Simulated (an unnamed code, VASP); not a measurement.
# One calculation of Mo, two programs

```
CELL_PARAMETERS angstrom
3.12281 0.00000 0.00000
0.00000 3.12281 0.00000
0.00000 0.00000 21.85831
ATOMIC_POSITIONS crystal
Mo 0.50000 0.50000 0.57099
Mo 0.00000 0.00000 0.64376
Mo 0.50000 0.50000 0.71049
```

Alike in both runs: task single point; functional PBE; k mesh 12 × 12 × 1; occupations methfessel-paxton of order 1, width 0.1 eV; no spin polarisation.

|  | VASP | unnamed code |
| --- | --- | --- |
| version | VASP 6.6.1 | unnamed code |
| potentials or method | VASP PAW PBE potentials, release 64 (Mo_sv) | scalar-relativistic, plane waves, PAW |
| plane-wave cutoff (eV) | 400 | 420 |
| valence electrons in the cell | 42 | 42 |

|  | VASP | unnamed code | unnamed code less VASP |
| --- | --- | --- | --- |
| gap on the k mesh at the Fermi level (eV) | none | none | - |
| rms of the force components (eV/Å) | 0.283 | 0.289 | +0.0056 |

Atom by atom the forces differ by 0.016 eV/Å (rms over components). A gap of «none» marks a metal or a gap that the smearing closes. The unnamed code's warnings: xc potential rough in thin density.

Run times:

- unnamed code: 3.7 s of wall time on 4 threads of an Intel Xeon Platinum 8488C (Sapphire Rapids), started by `dft run input.yaml --threads 4 --pin off --max-ram 10240MiB --backend cpu --events-out ev --progress --plain --runs-dir out`.

Each run was timed once on a shared host, so it is rough. A time includes anything else that the run computed. The unnamed code was a development build.
